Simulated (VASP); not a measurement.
# Pt (Im-3m) in VASP: further runs, part 2 of 2

VASP 6.6.1. Earlier steps stand in the parts before.

## (3) Single point, PBE (16.58 Å³/atom)

This run uses another cell than the first one, of 16.58 Å³/atom.

INCAR

```
SYSTEM = Pt
  ALGO = Normal
  EDIFF = 1E-6
  ENCUT = 500
  GGA = PE
  GGA_COMPAT = .FALSE.
  ISIF = 2
  ISMEAR = 0
  LASPH = .TRUE.
  LCHARG = .FALSE.
  LREAL = .FALSE.
  LWAVE = .FALSE.
  NBANDS = 11
  NELM = 120
  PREC = Accurate
  SIGMA = 0.05
```

KPOINTS

```
k-points
0
G
  8 8 8
  0 0 0
```

POSCAR

```
Pt
1.0
   -1.6064406053      1.6064406053      1.6064406053
    1.6064406053     -1.6064406053      1.6064406053
    1.6064406053      1.6064406053     -1.6064406053
Pt
1
Direct
    0.0000000000      0.0000000000      0.0000000000
```

Potentials or basis: VASP PAW PBE potentials, release 64 (Pt).

Command:

```bash
$ cat potpaw_PBE.64/Pt/POTCAR > POTCAR
$ mpirun -np 1 vasp_std > vasp.out
```

OUTCAR:

```text
SYSTEM = Pt
   EDIFF = 1E-6
   ENCUT = 500
   GGA = PE
   ISIF = 2
   ISMEAR = 0
   LASPH = .TRUE.
   LREAL = .FALSE.
   NELM = 120
   PREC = Accurate

 ion  position               nearest neighbor table
   1  0.000  0.000  0.000-

  LATTYP: Found a body centered cubic cell.
 ALAT       =     3.2128812106

  Lattice vectors:

 A1 = (  -1.6064406053,   1.6064406053,   1.6064406053)
 A2 = (   1.6064406053,  -1.6064406053,   1.6064406053)
 A3 = (   1.6064406053,   1.6064406053,  -1.6064406053)

Analysis of symmetry for initial positions (statically):
=====================================================================
 Subroutine PRICEL returns:
 Original cell was already a primitive cell.

 Routine SETGRP: Setting up the symmetry group for a
 body centered cubic supercell.

 Subroutine GETGRP returns: Found 48 space group operations
 (whereof 48 operations were pure point group operations)
 out of a pool of 48 trial point group operations.

The static configuration has the point symmetry O_h .

Analysis of symmetry for dynamics (positions and initial velocities):
[... 156 lines left out ...]

 E-fermi :   9.4320     XC(G=0): -12.9142

 val. band max:        9.4079385012   @ k =  -0.2500   0.2500   0.2500
 cond. band min:       9.4325202351   @ k =  -0.3750   0.5000   0.1250
 fundamental gap:      0.0245817339
 Fermi energy:         9.4319665292

 k-point     1 :       0.0000    0.0000    0.0000
  band No.  band energies     occupation
      1       0.3550      2.00000
      2       6.1553      2.00000
      3       6.1553      2.00000
      4       6.1553      2.00000
      5       8.4620      2.00000
      6       8.4620      2.00000
      7      26.4575      0.00000
      8      26.4575      0.00000
      9      26.4575      0.00000
     10      35.9072      0.00000
     11      35.9120      0.00000
[... 309 lines left out ...]
 k-point    24 :      -0.3750    0.3750    0.2500
  band No.  band energies     occupation
      1       4.6031      2.00000
      2       5.1495      2.00000
      3       6.8482      2.00000
      4       7.4561      2.00000
      5       9.1934      2.00000
      6      11.0034      0.00000
      7      19.7248      0.00000
      8      22.4955      0.00000
      9      24.7823      0.00000
     10      27.7852      0.00000
     11      33.9376      0.00000

 [... further k-points ...]
[... 5 lines left out ...]
  --------------------------------------------------------------------------------------
  -------------------------------------------------------------------------------------
  Total       -0.9095447     -0.9095447     -0.9095447     -0.0000000      0.0000000      0.0000000
  in kB      -87.8780930    -87.8780930    -87.8780930     -0.0000000      0.0000000      0.0000000
  external PRESSURE =     -87.8780930 kB  Pullay stress =       0.0000000 kB

 VOLUME and BASIS-vectors are now :
 -----------------------------------------------------------------------------
  energy-cutoff  :      500.00
  volume of cell :       16.58
      direct lattice vectors                 reciprocal lattice vectors
    -1.606440605  1.606440605  1.606440605     0.000000000  0.311247113  0.311247113
     1.606440605 -1.606440605  1.606440605     0.311247113  0.000000000  0.311247113
     1.606440605  1.606440605 -1.606440605     0.311247113  0.311247113  0.000000000

 POSITION                                       TOTAL-FORCE (eV/Angst)
 -----------------------------------------------------------------------------------
      0.00000      0.00000      0.00000         0.000000     -0.000000     -0.000000
 -----------------------------------------------------------------------------------
    total drift:                                0.000000     -0.000000      0.000000

  FREE ENERGIE OF THE ION-ELECTRON SYSTEM (eV)
  ---------------------------------------------------
  free  energy   TOTEN  =        -5.9153186020 eV

  energy  without entropy=       -5.9088328252  energy(sigma->0) =       -5.91207571
```

OSZICAR:

```text
N       E                     dE             d eps       ncg     rms          rms(c)
DAV:   1     0.353295080598E+02    0.35330E+02   -0.50543E+03   670   0.794E+02
DAV:   2    -0.576012586728E+01   -0.41090E+02   -0.39574E+02   757   0.168E+02
DAV:   3    -0.626976062981E+01   -0.50963E+00   -0.50579E+00   731   0.172E+01
DAV:   4    -0.627179120372E+01   -0.20306E-02   -0.20304E-02   728   0.133E+00
DAV:   5    -0.627180934068E+01   -0.18137E-04   -0.18137E-04   758   0.117E-01    0.960E+00
DAV:   6    -0.594026397555E+01    0.33155E+00   -0.84488E-01   671   0.707E+00    0.517E+00
DAV:   7    -0.591773453279E+01    0.22529E-01   -0.73004E-02   731   0.205E+00    0.240E+00
DAV:   8    -0.591537727605E+01    0.23573E-02   -0.16458E-03   699   0.321E-01    0.302E-01
DAV:   9    -0.591531368686E+01    0.63589E-04   -0.75043E-05   743   0.642E-02    0.136E-02
DAV:  10    -0.591531859821E+01   -0.49113E-05   -0.25684E-06   719   0.161E-02    0.959E-04
DAV:  11    -0.591531860196E+01   -0.37517E-08   -0.49337E-08   406   0.170E-03
   1 F= -.59153186E+01 E0= -.59120757E+01  d E =-.648578E-02
```

stdout:

```text
POSCAR found type information on POSCAR Pt
 POSCAR found :  1 types and       1 ions
 scaLAPACK will be used
 LDA part: xc-table for (Slater+PW92), standard interpolation
 POSCAR, INCAR and KPOINTS ok, starting setup
 FFT: planning ... GRIDC
 FFT: planning ... GRID_SOFT
 FFT: planning ... GRID
 WAVECAR not read
 entering main loop
```

Wall time 5.4 s (1 thread of Intel Xeon 8481C, shared host); peak memory 0.13 GiB.

What came out:

```yaml
Free_energy: -5.9153 eV
Pressure: -8.8 GPa
Band_gap_on_the_k_mesh: zero (bands 5 and 6 overlap by 1.80 eV)
```

Caveat: the cell stands under tension; spin-orbit coupling is left out, which moves the levels of the heavy elements.

## (4) Single point, PBE (15.94 Å³/atom)

This run uses another cell than the first one, of 15.94 Å³/atom.

INCAR

```
  ALGO = Normal
  EDIFF = 1E-6
  ENCUT = 500
  GGA = PE
  GGA_COMPAT = F
  ISIF = 2
  ISMEAR = 0
  LASPH = T
  LCHARG = F
  LREAL = F
  LWAVE = F
  NBANDS = 11
  NELM = 120
  PREC = Accurate
  SIGMA = 0.05
```

KPOINTS

```
k-points
0
Gamma
  8 8 8
```

POSCAR

```
Pt
1.0
   -1.5854895615      1.5854895615      1.5854895615
    1.5854895615     -1.5854895615      1.5854895615
    1.5854895615      1.5854895615     -1.5854895615
Pt
1
Direct
    0.0000000000      0.0000000000      0.0000000000
```

Command:

```bash
$ cat potpaw_PBE.64/Pt/POTCAR > POTCAR
$ mpirun -np 1 vasp_std > vasp.out
```

Wall time 3.1 s (1 thread of Intel Xeon 8481C, shared host); peak memory 0.13 GiB.

Results (log left out):

```yaml
Free_energy: -5.9343 eV
Pressure: -0.6 GPa
Band_gap_on_the_k_mesh: zero (bands 5 and 6 overlap by 1.94 eV)
```

Levels at points of the mesh, in eV from the Fermi level:
| k point | band 2 | band 3 | band 4 | band 5 | band 6 | band 7 | band 8 | band 9 |
| --- | --- | --- | --- | --- | --- | --- | --- | --- |
| (0.00, 0.00, 0.00) | -3.48 | -3.48 | -3.48 | -1.04 | -1.04 | 17.02 | 17.02 | 17.02 |
| (0.50, 0.00, 0.00) | -4.89 | -1.22 | -0.72 | 0.22 | 0.98 | 6.16 | 13.19 | 15.71 |
| (0.50, 0.50, 0.50) | -6.05 | 0.47 | 0.47 | 0.47 | 7.58 | 7.58 | 7.58 | 12.58 |

Caveat: spin-orbit coupling is left out, which moves the levels of the heavy elements.

## (5) Single point, r2SCAN

This run uses another cell than the first one, of 15.94 Å³/atom.

POSCAR is that of step 4.

INCAR.step1

```
SYSTEM = Pt
PREC     = Accurate       ! precision mode
ENCUT    = 550            ! plane-wave cutoff, eV
ISMEAR   = 0              ! smearing method
SIGMA    = 0.05           ! smearing width, eV
LREAL    = .FALSE.        ! projectors in reciprocal space
LASPH    = .TRUE.         ! aspherical terms in the spheres
NELM     = 120            ! most SCF steps
NBANDS   = 11             ! bands
GGA      = PE             ! functional
ALGO     = Normal         ! electronic algorithm
EDIFF    = 1E-5           ! SCF threshold, eV
LWAVE    = .TRUE.         ! write WAVECAR
LCHARG   = .FALSE.        ! write CHGCAR
GGA_COMPAT= .FALSE.
```

INCAR.step2

```
SYSTEM = Pt
PREC     = Accurate       ! precision mode
ENCUT    = 550            ! plane-wave cutoff, eV
EDIFF    = 1E-6           ! SCF threshold, eV
ISMEAR   = 0              ! smearing method
SIGMA    = 0.05           ! smearing width, eV
LREAL    = .FALSE.        ! projectors in reciprocal space
LASPH    = .TRUE.         ! aspherical terms in the spheres
NELM     = 120            ! most SCF steps
ALGO     = Normal         ! electronic algorithm
ISIF     = 2              ! what is computed and relaxed
LWAVE    = .FALSE.        ! write WAVECAR
LCHARG   = .FALSE.        ! write CHGCAR
METAGGA  = R2SCAN         ! meta-GGA
LMIXTAU  = .TRUE.       
NBANDS   = 11             ! bands
ISTART   = 1            
GGA_COMPAT= .FALSE.
```

KPOINTS

```
regular mesh
0
G
  18 18 18
  0 0 0
```

Command:

```bash
$ cat potpaw_PBE.64/Pt/POTCAR > POTCAR
$ cp INCAR.step1 INCAR
$ mpirun -np 1 vasp_std > vasp.out
$ cp INCAR.step2 INCAR
$ mpirun -np 1 vasp_std > vasp.out
```

Wall time 79 s (1 thread of Intel Xeon 8481C, shared host); peak memory 0.17 GiB.

Results (log left out):

* Free energy: -51.4040 eV
* Pressure: -6.8 GPa
* Band gap on the k mesh: zero (bands 5 and 6 overlap by 2.28 eV)

Levels at points of the mesh, in eV from the Fermi level:
```tsv
k point	band 2	band 3	band 4	band 5	band 6	band 7	band 8	band 9
(0.00, 0.00, 0.00)	-3.60	-3.60	-3.60	-1.14	-1.14	18.05	18.05	18.05
(0.50, 0.00, 0.00)	-5.05	-1.31	-0.83	0.44	1.03	6.49	14.03	16.49
(0.50, 0.50, 0.50)	-6.26	0.50	0.50	0.50	8.04	8.04	8.04	13.27
```

Caveat: the cell stands under tension; the PAW data sets were made with another functional, which shifts forces and pressure a little; spin-orbit coupling is left out, which moves the levels of the heavy elements.

## (6) Summary

```csv
level,cell,k mesh,cutoff (eV),gap on the mesh (eV),pressure (GPa)
r2SCAN,"a = 2.719 Å, angles 109.5°, 1 atom",18 × 18 × 18,550,none,0.6
PBE,"a = 2.782 Å, angles 109.5°, 1 atom",8 × 8 × 8,500,none,-8.8
PBE,"a = 2.746 Å, angles 109.5°, 1 atom",8 × 8 × 8,500,none,-0.6
r2SCAN,"a = 2.746 Å, angles 109.5°, 1 atom",18 × 18 × 18,550,none,-6.8
```

Alike in all rows: task single point; potentials or basis VASP PAW PBE potentials, release 64 (Pt); no spin polarisation; smearing gaussian 0.05 eV.

Caveats: spin-orbit coupling is left out, which moves the levels of the heavy elements; the PAW data sets were made with another functional, which shifts forces and pressure a little (at least some runs); the cell stands under tension (at least some runs).

Absolute energies hang on the potentials; compare differences alone.

The gap in the log of VASP goes by the Fermi energy; the results here count the filled bands.